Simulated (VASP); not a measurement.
Input of a VASP 6.6.1 run:

Contents of INCAR:

```
PREC = Accurate ; ENCUT = 520
EDIFF = 1E-6 ; ISMEAR = 0
SIGMA = 0.1 ; LREAL = False
LASPH = True ; NELM = 120
ALGO = Normal ; ISIF = 2
LWAVE = False ; LCHARG = True
LDIPOL = True ; IDIPOL = 3
DIPOL = 0.5 0.5 0.295 ; GGA = PE
LELF = True ; LVHAR = True
LVACPOTAV = True ; NBANDS = 14
GGA_COMPAT = False ; NELMDL = -8
```

The input KPOINTS:

```
regular mesh
0
Gamma
  6 6 1
```

File POSCAR:

```
MgAu
1.0
    3.1854008620      0.0000000000      0.0000000000
    0.0000000000      3.1854008620      0.0000000000
    0.0000000000      0.0000000000     27.0735392000
Mg Au
1 1
Direct
    0.5000000000      0.5000000000      0.3223413612
    0.0000000000      0.0000000000      0.2686415864
```

Potentials or basis: VASP PAW PBE potentials, release 64 (Mg, Au).

Run with:

```bash
$ cat potpaw_PBE.64/Mg/POTCAR potpaw_PBE.64/Au/POTCAR > POTCAR
$ mpirun -np 1 vasp_std > vasp.out
```

(1) Estimate the band gap on the k mesh.

(2) Predict the largest force.

Results:

(1) zero (an odd number of electrons rules out a gap without spin polarisation).

(2) 0.023 eV/Å.

Caveat: spin-orbit coupling is left out, which moves the levels of the heavy elements.

Cost: the PBE single point behind this (2 atoms in its input) took 95 s of wall time on one MPI rank of Intel Xeon (Emerald Rapids). The host was shared with other jobs.
